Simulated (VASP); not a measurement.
# Ta3N in VASP: a series of runs

Ta3N is run at these levels: PBE; tasks: relaxation of cell and atoms, single point.

Everything below comes from runs of VASP 6.6.1. Logs are shortened: lines on timing, memory, paths and dates and some standing lists are left out, and cuts for length are marked.

### Step 1. The cell of the first run

Symmetry: P4/mmm, No. 123, tetragonal system. Conventional cell: a = 3.898 Å, b = 3.898 Å, c = 3.858 Å, α = 90.00°, β = 90.00°, γ = 90.00°. Ta (site symmetry mmm) has 8 Ta at 2.74 to 2.76 Å and 4 N at 2.74 Å within 3.6 Å. Within 3.6 Å of Ta (site symmetry 4/mmm) lie 8 Ta at 2.74 Å and 4 N at 2.76 Å. Within 3.6 Å of N (site symmetry 4/mmm) lie 12 Ta at 2.74 to 2.76 Å.

### Step 2. Relaxation of cell and atoms, PBE

Contents of INCAR:

```
PREC = Accurate
ENCUT = 600
EDIFF = 1E-7
ISMEAR = 0
SIGMA = 0.1
LREAL = F
LASPH = T
NELM = 120
ALGO = Normal
ISIF = 3
LWAVE = F
LCHARG = F
GGA = PE
IBRION = 2
NSW = 90
EDIFFG = -0.04
GGA_COMPAT = F
NELMIN = 4
```

Contents of KPOINTS:

```
Automatic mesh
0
Gamma
  4 4 4
```

Contents of POSCAR:

```
Ta3N
1.0
    3.8984154161      0.0000000000      0.0000000000
    0.0000000000      3.8984154161      0.0000000000
    0.0000000000      0.0000000000      3.8583451468
Ta N
3 1
Direct
    0.0000000000      0.5000000000      0.5000000000
    0.5000000000      0.0000000000      0.5000000000
    0.5000000000      0.5000000000      0.0000000000
    0.0000000000      0.0000000000      0.0000000000
```

Potentials or basis: VASP PAW PBE potentials, release 64 (Ta_pv, N).

On the command line:

```bash
cat potpaw_PBE.64/Ta_pv/POTCAR potpaw_PBE.64/N/POTCAR > POTCAR
mpirun -np 1 vasp_std > vasp.out
```

OUTCAR:

```text
PREC = Accurate
   ENCUT = 600
   EDIFF = 1E-7
   ISMEAR = 0
   LREAL = F
   LASPH = T
   NELM = 120
   ISIF = 3
   GGA = PE
   IBRION = 2
   NSW = 90
   EDIFFG = -0.04
   NELMIN = 4

 ion  position               nearest neighbor table
   1  0.000  0.500  0.500-   3 2.74   3 2.74   3 2.74   3 2.74   2 2.76   2 2.76   2 2.76   2 2.76

   2  0.500  0.000  0.500-   3 2.74   3 2.74   3 2.74   3 2.74   1 2.76   1 2.76   1 2.76   1 2.76

   3  0.500  0.500  0.000-   1 2.74   2 2.74   1 2.74   2 2.74   2 2.74   2 2.74   1 2.74   1 2.74

   4  0.000  0.000  0.000-

  LATTYP: Found a simple tetragonal cell.
 ALAT       =     3.8984154161
 C/A-ratio  =     0.9897213957

  Lattice vectors:

 A1 = (   3.8984154161,   0.0000000000,   0.0000000000)
 A2 = (   0.0000000000,   3.8984154161,   0.0000000000)
 A3 = (   0.0000000000,   0.0000000000,   3.8583451468)

Analysis of symmetry for initial positions (statically):
=====================================================================
 Subroutine PRICEL returns:
 Original cell was already a primitive cell.

 Routine SETGRP: Setting up the symmetry group for a
 simple tetragonal supercell.

 Subroutine GETGRP returns: Found 16 space group operations
 (whereof 16 operations were pure point group operations)
 out of a pool of 16 trial point group operations.

The static configuration has the point symmetry D_4h.

Analysis of symmetry for dynamics (positions and initial velocities):
=====================================================================
 Subroutine PRICEL returns:
 Original cell was already a primitive cell.

 Routine SETGRP: Setting up the symmetry group for a
 simple tetragonal supercell.

 Subroutine GETGRP returns: Found 16 space group operations
 (whereof 16 operations were pure point group operations)
 out of a pool of 16 trial point group operations.

The dynamic configuration has the point symmetry D_4h.

 Subroutine INISYM returns: Found 16 space group operations
 (whereof 16 operations are pure point group operations),
 and found     1 'primitive' translations

----------------------------------------------------------------------------------------

                                     Primitive cell

  volume of cell :      58.6378

  direct lattice vectors                    reciprocal lattice vectors
     3.898415416  0.000000000  0.000000000     0.256514479  0.000000000  0.000000000
     0.000000000  3.898415416  0.000000000     0.000000000  0.256514479  0.000000000
     0.000000000  0.000000000  3.858345147     0.000000000  0.000000000  0.259178472

  length of vectors
     3.898415416  3.898415416  3.858345147     0.256514479  0.256514479  0.259178472

  position of ions in fractional coordinates (direct lattice)
     0.000000000  0.500000000  0.500000000
     0.500000000  0.000000000  0.500000000
     0.500000000  0.500000000  0.000000000
     0.000000000  0.000000000  0.000000000

  ion indices of the primitive-cell ions
   primitive index   ion index
                 1           1
                 2           2
                 3           3
                 4           4

----------------------------------------------------------------------------------------

 KPOINTS: Automatic mesh

Automatic generation of k-mesh.
 Grid dimensions read from file:
 generate k-points for:    4    4    4

 Generating k-lattice:

  Cartesian coordinates                     Fractional coordinates (reciprocal lattice)
     0.064128620  0.000000000  0.000000000     0.250000000  0.000000000  0.000000000
     0.000000000  0.064128620  0.000000000     0.000000000  0.250000000  0.000000000
     0.000000000  0.000000000  0.064794618     0.000000000  0.000000000  0.250000000

  Length of vectors
     0.064128620  0.064128620  0.064794618

  Shift w.r.t. Gamma in fractional coordinates (k-lattice)
     0.000000000  0.000000000  0.000000000

 Subroutine IBZKPT returns following result:
 ===========================================

 Found     18 irreducible k-points:

 Following reciprocal coordinates:
            Coordinates               Weight
  0.000000  0.000000  0.000000      1.000000
  0.250000  0.000000  0.000000      4.000000
  0.500000  0.000000  0.000000      2.000000
  0.250000  0.250000  0.000000      4.000000
  0.500000  0.250000  0.000000      4.000000
  0.500000  0.500000  0.000000      1.000000
[... 10 lines left out ...]
  0.500000  0.250000  0.500000      4.000000
  0.500000  0.500000  0.500000      1.000000
   k-points           NKPTS =     18   k-points in BZ     NKDIM =     18   number of bands    NBANDS=     23
   number of dos      NEDOS =    301   number of ions     NIONS =      4
   total plane-waves  NPLWV =  32768
   dimension x,y,z NGX =    32 NGY =   32 NGZ =   32
   dimension x,y,z NGXF=    64 NGYF=   64 NGZF=   64
   ions per type =               3   1
   NGX,Y,Z   is equivalent  to a cutoff of  13.65, 13.65, 13.79 a.u.
   NGXF,Y,Z  is equivalent  to a cutoff of  27.29, 27.29, 27.58 a.u.
 SYSTEM =  unknown system
   PREC   = accura    normal or accurate (medium, high low for compatibility)
   ISTART =      0    job   : 0-new  1-cont  2-samecut
   ICHARG =      2    charge: 1-file 2-atom 10-const
   ISPIN  =      1    spin polarized calculation?
   LNONCOLLINEAR =      F non collinear calculations
   LSORBIT =      F    spin-orbit coupling
   LASPH  =      T    aspherical Exc in radial PAW
   ENCUT  =  600.0 eV  44.10 Ry    6.64 a.u.   7.79  7.79  7.71*2*pi/ulx,y,z
   NELM   =    120;   NELMIN=  4; NELMDL= -5     # of ELM steps
   EDIFF  = 0.1E-06   stopping-criterion for ELM
   LREAL  =      F    real-space projection
   EDIFFG = -.4E-01   stopping-criterion for IOM
   NSW    =     90    number of steps for IOM
   IBRION =      2    ionic relax: 0-MD 1-quasi-New 2-CG
   NFREE  =      1    steps in history (QN), initial steepest desc. (CG)
   ISIF   =      3    stress and relaxation
   ISYM   =      2    0-nonsym 1-usesym 2-fastsym
   POTIM  = 0.5000    time-step for ionic-motion
   TEBEG  =    0.0;   TEEND  =   0.0 temperature during run
   PSTRESS=    0.0 pullay stress
   NELECT =      38.0000    total number of electrons
   NUPDOWN=      -1.0000    fix difference up-down
   EMIN   =  10.00;   EMAX   =-10.00  energy-range for DOS
   EFERMI =   0.00;   METHOD = LEGACY
   ISMEAR =     0;   SIGMA  =   0.10  broadening in eV -4-tet -1-fermi 0-gaus
   EFERMI_NEDOS =   21; number of points for ismear=-14 and -15
   IALGO  =     38    algorithm
   IMIX   =      4    mixing-type and parameters
     AMIX     =   0.40;   BMIX     =  1.00
     AMIX_MAG =   1.60;   BMIX_MAG =  1.00
  volume/ion in A,a.u.               =      14.66        98.93
  Fermi-wavevector in a.u.,A,eV,Ry     =   1.416697  2.677169 27.307300  2.007030
  Thomas-Fermi vector in A             =   2.538004
   LORBIT       =      0    0 simple, 1 ext, 2 COOP (PROOUT), +10 PAW based schemes
   GGA     = PE    functional components
   LHFCALC =     F    Hartree Fock is set to
   AEXX    =    0.0000 exact exchange contribution
   IVDW    =     0    specifies the selected vdW correction
   LEPSILON=     F    determine dielectric tensor
   LRPA    =     F    only Hartree local field effects (RPA)
 conjugate gradient relaxation of ions
 non-spin polarized calculation
 Gauss-broadening in eV      SIGMA  =   0.10
  energy-cutoff  :      600.00
  volume of cell :       58.64
 maximum number of plane-waves:      1976
 NGX is ok and might be reduce to    32

--------------------------------------- Ionic step        1  -------------------------------------------

 number of electron      38.0000007 magnetization

 Free energy of the ion-electron system (eV)
  ---------------------------------------------------
  ext. energy  EPLUGINS =         0.00000000
  ---------------------------------------------------
  free energy    TOTEN  =       -39.50088150 eV

  energy without entropy =      -39.46237625  energy(sigma->0) =      -39.48162888

------------------------ aborting loop because EDIFF is reached ----------------------------------------

  FORCE on cell =-STRESS in cart. coord.  units (eV):
  Direction    XX          YY          ZZ          XY          YZ          ZX
  --------------------------------------------------------------------------------------
  -------------------------------------------------------------------------------------
  Total        5.0322304      5.0322304      4.4717728      0.0000000      0.0000000      0.0000000
  in kB      137.4971797    137.4971797    122.1836263      0.0000000      0.0000000      0.0000000
  external PRESSURE =     132.3926619 kB  Pullay stress =       0.0000000 kB
[... 95 lines left out ...]
  FREE ENERGIE OF THE ION-ELECTRON SYSTEM (eV)
  ---------------------------------------------------
  free  energy   TOTEN  =       -39.6584257584 eV

  energy  without entropy=      -39.6182945325  energy(sigma->0) =      -39.63836015

[... ionic steps 4 to 12 ...]

--------------------------------------- Ionic step       13  -------------------------------------------

 number of electron      38.0000013 magnetization

------------------------ aborting loop because EDIFF is reached ----------------------------------------

  FORCE on cell =-STRESS in cart. coord.  units (eV):
  Direction    XX          YY          ZZ          XY          YZ          ZX
  --------------------------------------------------------------------------------------
  -------------------------------------------------------------------------------------
  Total        1.1578390      1.1578390      1.0052704      0.0000000     -0.0000000      0.0000000
  in kB       30.2475176     30.2475176     26.2618001      0.0000000     -0.0000000      0.0000000
  external PRESSURE =      28.9189451 kB  Pullay stress =       0.0000000 kB
[... 61 lines left out ...]
  energy  without entropy=      -40.6523786137  energy(sigma->0) =      -40.65783050

--------------------------------------- Ionic step       15  -------------------------------------------

 number of electron      38.0000008 magnetization

 Free energy of the ion-electron system (eV)
  ---------------------------------------------------
  ext. energy  EPLUGINS =         0.00000000
  ---------------------------------------------------
  free energy    TOTEN  =       -40.67079787 eV

  energy without entropy =      -40.65962851  energy(sigma->0) =      -40.66521319

 E-fermi :   5.8582     XC(G=0): -12.4594

 val. band max:        5.8023419184   @ k =   0.0000   0.0000   0.5000
 cond. band min:       5.8868016908   @ k =   0.5000   0.0000   0.5000
 fundamental gap:      0.0844597723
 Fermi energy:         5.8581554244

 k-point     1 :       0.0000    0.0000    0.0000
  band No.  band energies     occupation
      1     -29.0825      2.00000
      2     -29.0825      2.00000
      3     -28.6600      2.00000
      4     -28.6600      2.00000
      5     -28.6008      2.00000
      6     -28.3523      2.00000
[... 488 lines left out ...]
  FREE ENERGIE OF THE ION-ELECTRON SYSTEM (eV)
  ---------------------------------------------------
  free  energy   TOTEN  =       -40.6707978730 eV

  energy  without entropy=      -40.6596285121  energy(sigma->0) =      -40.66521319

 reached required accuracy - stopping structural energy minimisation
```

It took 3.2 min on 1 thread of Intel Xeon 8481C, shared host; peak memory 0.2 GiB.

Results:

```yaml
Free_energy: -40.6708 eV
Relaxed_volume: 15.57 Å³/atom
Relaxed_cell: a = 4.409 Å, b = 4.409 Å, c = 3.203 Å, α = 90.00°, β = 90.00°, γ = 90.00°
Space_group_after_relaxing_to_0.1_Å: P4/mmm (No. 123)
Energy_gained_by_relaxing: 292.5 meV/atom
Ionic_steps: 15
Pressure_after_relaxing: 0.0 GPa
Band_gap_on_the_k_mesh: zero (bands 19 and 20 overlap by 1.20 eV)
```

Stress tensor (GPa, compression positive):
```
 0.05  0.00  0.00
 0.00  0.05  0.00
 0.00  0.00 -0.11
```

The path:
| step | energy change (eV) | largest force (eV/Å) | pressure (GPa) | volume (Å³) |
| --- | --- | --- | --- | --- |
| 1 | 0.0000 | 0.0000 | 13.24 | 58.64 |
| 2 | 0.1794 | 0.0000 | -14.50 | 69.53 |
| 3 | -0.1575 | 0.0000 | -0.39 | 62.79 |
| 4 | -0.1577 | 0.0000 | -0.07 | 62.68 |
| 5 | -0.1576 | 0.0000 | 0.16 | 62.60 |
| 6 | -0.1633 | 0.0000 | 0.18 | 62.61 |
| 7 | -0.1981 | 0.0000 | 0.40 | 62.64 |
| 8 | -0.3379 | 0.0000 | 0.79 | 62.63 |
| 9 | -0.8142 | 0.0000 | 0.78 | 62.28 |
| 10 | -0.7773 | 0.0000 | 9.20 | 60.22 |
| 11 | -1.1497 | 0.0000 | 2.42 | 61.53 |
| 12 | -1.1554 | 0.0000 | 3.34 | 61.21 |
| 13 | -1.1616 | 0.0000 | 2.89 | 61.33 |
| 14 | -1.1624 | 0.0000 | -2.61 | 63.17 |
| 15 | -1.1699 | 0.0000 | -0.01 | 62.27 |

Final structure:
```
CELL_PARAMETERS angstrom
4.40928 0.00000 0.00000
0.00000 4.40928 0.00000
0.00000 0.00000 3.20266
ATOMIC_POSITIONS crystal
Ta 0.00000 0.50000 0.50000
Ta 0.50000 0.00000 0.50000
Ta 0.50000 0.50000 0.00000
N 0.00000 0.00000 0.00000
```

Levels at points of the mesh, in eV from the Fermi level:
```tsv
k point	band 16	band 17	band 18	band 19	band 20	band 21	band 22	band 23
(0.00, 0.00, 0.00)	-3.17	-1.67	-1.67	-1.50	-0.55	2.20	2.64	2.64
(0.50, 0.00, 0.00)	-1.74	-1.40	-0.67	-0.26	0.46	1.27	1.63	1.87
(0.50, 0.50, 0.00)	-1.64	-0.26	-0.26	0.22	0.33	0.78	1.95	1.95
(0.00, 0.00, 0.50)	-0.86	-0.45	-0.45	-0.06	0.41	0.41	0.93	3.94
(0.50, 0.00, 0.50)	-1.94	-1.64	-0.41	0.03	0.80	1.10	1.50	4.02
(0.50, 0.50, 0.50)	-3.10	-2.23	-1.28	0.14	0.14	1.60	2.15	4.73
```

Caveat: the k points lie up to 0.49 Å⁻¹ apart in the final cell, too coarse for converged energies and pressures of a metal; a cell axis changed by over 15 % at a fixed basis, so the end point is rough; spin-orbit coupling is left out, which moves the levels of the heavy elements.

### Step 3. Single point, PBE

This run uses another cell than the first one, of 14.82 Å³/atom.

Contents of INCAR:

```
ALGO = Normal
EDIFF = 1E-6
ENCUT = 600
GGA = PE
GGA_COMPAT = F
ISIF = 2
ISMEAR = 0
LASPH = T
LCHARG = F
LREAL = F
LWAVE = F
NBANDS = 27
NELM = 120
PREC = Accurate
SIGMA = 0.1
```

Contents of KPOINTS:

```
k-points
0
Gamma
  6 6 6
```

Contents of POSCAR:

```
Ta3N
1.0
    3.8993387023      0.0000000000      0.0000000000
    0.0000000000      3.8993387023      0.0000000000
    0.0000000000      0.0000000000      3.8993387023
Ta N
3 1
Direct
    0.0000000000      0.5000000000      0.5000000000
    0.5000000000      0.0000000000      0.5000000000
    0.5000000000      0.5000000000      0.0000000000
    0.0000000000      0.0000000000      0.0000000000
```

Potentials or basis: VASP PAW PBE potentials, release 64 (Ta_pv, N).

On the command line:

```bash
cat potpaw_PBE.64/Ta_pv/POTCAR potpaw_PBE.64/N/POTCAR > POTCAR
mpirun -np 1 vasp_std > vasp.out
```

It took 23 s on 1 thread of Intel Xeon 8481C, shared host; peak memory 0.19 GiB.

It converged, with:

| Quantity | Value |
| --- | --- |
| Free energy | -39.7304 eV |
| Pressure | 9.7 GPa |
| Band gap on the k mesh | zero (bands 19 and 20 overlap by 2.81 eV) |

Levels at points of the mesh, in eV from the Fermi level:
| k point | band 17 | band 18 | band 19 | band 20 | band 21 | band 22 |
| --- | --- | --- | --- | --- | --- | --- |
| (0.00, 0.00, 0.00) | -2.98 | -2.98 | -2.98 | -2.32 | 2.71 | 2.71 |
| (0.50, 0.00, 0.00) | -0.61 | -0.15 | 0.18 | 0.18 | 1.08 | 1.08 |
| (0.50, 0.50, 0.00) | -1.38 | 0.32 | 0.32 | 1.46 | 1.47 | 1.47 |
| (0.50, 0.50, 0.50) | -0.78 | -0.05 | -0.05 | -0.05 | 1.88 | 2.17 |

Caveat: the cell stands under pressure; spin-orbit coupling is left out, which moves the levels of the heavy elements.

### Step 4. Single point, PBE

Contents of INCAR:

```
ALGO = Normal ; EDIFF = 1E-6
ENCUT = 600 ; GGA = PE
GGA_COMPAT = F ; ISIF = 2
ISMEAR = 0 ; LASPH = T
LCHARG = F ; LREAL = F
LWAVE = F ; NBANDS = 27
NELM = 120 ; PREC = Accurate
SIGMA = 0.1
```

KPOINTS is that of step 3.

Contents of POSCAR:

```
Ta3N
1.0
    3.8984154161      0.0000000000      0.0000000000
    0.0000000000      3.8984154161      0.0000000000
    0.0000000000      0.0000000000      3.8583451468
Ta N
3 1
Direct
    0.0000000000      0.5000000000      0.5000000000
    0.5000000000      0.0000000000      0.5000000000
    0.5000000000      0.5000000000      0.0000000000
    0.0000000000      0.0000000000      0.0000000000
```

On the command line:

```bash
cat potpaw_PBE.64/Ta_pv/POTCAR potpaw_PBE.64/N/POTCAR > POTCAR
mpirun -np 1 vasp_std > vasp.out
```

Run time: 62 s. Hardware: 1 thread of Intel Xeon 8481C, shared host; peak memory 0.22 GiB.

The run converged. Its results:

| Property | Result |
| --- | --- |
| Free energy | -39.6870 eV |
| Pressure | 12.1 GPa |
| Band gap on the k mesh | zero (bands 19 and 20 overlap by 2.83 eV) |

Stress tensor (GPa, compression positive):
```
12.40  0.00  0.00
 0.00 12.40  0.00
 0.00  0.00 11.49
```

Levels at points of the mesh, in eV from the Fermi level:
```tsv
k point	band 15	band 16	band 17	band 18	band 19	band 20	band 21	band 22	band 23	band 24
(0.00, 0.00, 0.00)	-3.38	-3.38	-3.05	-3.05	-3.00	-2.32	2.68	2.68	2.77	5.42
(0.50, 0.00, 0.00)	-2.75	-1.03	-0.56	-0.23	0.14	0.22	1.06	1.08	1.13	1.41
(0.50, 0.50, 0.00)	-2.06	-2.06	-1.34	0.36	0.36	1.41	1.41	1.44	1.60	2.00
(0.00, 0.00, 0.50)	-2.72	-0.99	-0.58	-0.06	0.16	0.16	1.09	1.09	1.11	1.53
(0.50, 0.00, 0.50)	-2.10	-2.04	-1.44	0.29	0.30	1.49	1.49	1.50	1.68	2.06
(0.50, 0.50, 0.50)	-3.80	-3.80	-0.80	-0.16	-0.03	-0.03	1.93	2.17	2.17	2.17
```

Caveat: the cell stands under pressure; spin-orbit coupling is left out, which moves the levels of the heavy elements.

(Continued in part 2 of 2.)

The gap in the log of VASP goes by the Fermi energy; the results here count the filled bands.